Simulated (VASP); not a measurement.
# MgO: single point with LDA

Slab: MgO, a slab with vacuum.

```
CELL_PARAMETERS angstrom
3.24489 0.00000 0.00000
-1.62245 2.81016 0.00000
0.00000 0.00000 28.00000
ATOMIC_POSITIONS crystal
Mg 0.33333 0.66667 0.50000
O 0.66667 0.33333 0.50000
```

- Program: VASP 6.6.1
- Task: single point
- Functional: LDA
- Potentials or basis: VASP PAW LDA potentials, release 64 (Mg, O)
- Cutoff: 520 eV
- k mesh: 6 × 6 × 1
- Occupations: gaussian, width 0.1 eV
- Spin: no spin polarisation

```yaml
Band_gap_on_the_k_mesh: 3.52 eV, indirect (least direct gap 3.83 eV)
```

Levels at points of the mesh, in eV from the valence-band top:
```csv
k point,band 1,band 2,band 3,band 4,band 5,band 6,band 7,band 8
"(0.00, 0.00, 0.00)",-15.09,-1.03,-0.31,-0.31,3.52,5.35,5.95,6.27
"(0.50, 0.00, 0.00)",-14.61,-2.41,-0.54,-0.11,7.64,7.99,8.52,9.81
```

It took 27 s on 1 thread of Intel Xeon 6975P-C, on a shared host, peak memory 0.26 GiB.
